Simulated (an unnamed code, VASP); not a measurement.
**GaSb3: VASP beside the unnamed code**

The input INCAR:

```
PREC = Accurate
ENCUT = 500
EDIFF = 1E-6
ISMEAR = -1
SIGMA = 0.05
LREAL = F
LASPH = T
NELM = 120
ALGO = Normal
ISIF = 2
LWAVE = F
LCHARG = F
GGA = PS
NBANDS = 22
GGA_COMPAT = F
```

The input KPOINTS:

```
Automatic mesh
0
Gamma
  6 6 6
```

POSCAR

```
GaSb3
1.0
    0.0000000000      3.6581493658      3.8798188000
    3.6581493658      0.0000000000      3.8798188000
    3.6581493658      3.6581493658      0.0000000000
Sb Ga
3 1
Direct
    0.5000000000      0.5000000000      0.5000000000
    0.7500000000      0.7500000000      0.7500000000
    0.2500000000      0.2500000000      0.2500000000
    0.0000000000      0.0000000000      0.0000000000
```

input.yaml

```yaml
crystal:
  lattice:
    - [0.0, 3.6581493658, 3.8798188]
    - [3.6581493658, 0.0, 3.8798188]
    - [3.6581493658, 3.6581493658, 0.0]
  atoms:
    - { symbol: Sb, position: [0.5, 0.5, 0.5] }
    - { symbol: Sb, position: [0.75, 0.75, 0.75] }
    - { symbol: Sb, position: [0.25, 0.25, 0.25] }
    - { symbol: Ga, position: [0.0, 0.0, 0.0] }
kpoints:
  mp_grid: { grid: [6, 6, 6] }
  band_path:
    path:
      - [0.0, 0.0, 0.0]
      - [0.0, 0.5, 0.5]
      - [-0.2222490897, 0.5, 0.2777509103]
      - [-0.3611245448, 0.3611245448, 0.0]
      - [0.0, 0.0, 0.0]
      - [0.5, 0.5, 0.0]
      - [0.3611245448, 0.6388754552, 0.0]
      - [0.0, 0.5, 0.0]
    npoints: 12
scf:
  occupations: { method: fermi_dirac, width: 0.05 }
hamiltonian:
  xc: pbesol
  pseudopotentials: { kind: all_electron, lapw: { basis_error: 0.002 } }
output:
  forces: true
  stress: true
  eigenvalues: true
```

Change from the starting cell: strain_z_fixed_volume = 0.04.

Alike in both runs: functional PBEsol; k mesh 6 × 6 × 6; occupations fermi-dirac, width 0.05 eV; no spin polarisation.

|  | VASP | unnamed code |
| --- | --- | --- |
| version | VASP 6.6.1 | unnamed code |
| potentials or method | VASP PAW PBE potentials, release 64 (Sb, Ga_d), cutoff 500 eV | all-electron LAPW, scalar-relativistic |
| task | single point | band structure |

The unnamed code gave:

* gap on the k mesh at the Fermi level (eV): none
* pressure (GPa): -3.3
* traceless stress, the component that is largest in VASP (GPa): -0.16

Q: Which values does VASP return?

A: gap on the k mesh at the Fermi level (eV): none; pressure (GPa): -3.3; traceless stress, the component that is largest in VASP (GPa): -0.17.

VASP's potentials were made for PBE, not for PBEsol. A gap of «none» marks a metal or a gap that the smearing closes. The unnamed code ran all-electron here, and VASP with PAW potentials.

Neither program's run includes spin-orbit coupling.

How long it took:

- unnamed code: 20 s of wall time on 2 threads of an Arm Neoverse V2, started by `dft run input.yaml --threads 2 --pin off --max-ram 8192MiB --backend cpu --events-out ev --progress --plain --runs-dir out`.

Each run was timed once on a host shared with other jobs, which can slow it. A time includes anything else that the run computed. The unnamed code was a development build. These times show the scale of the cost.
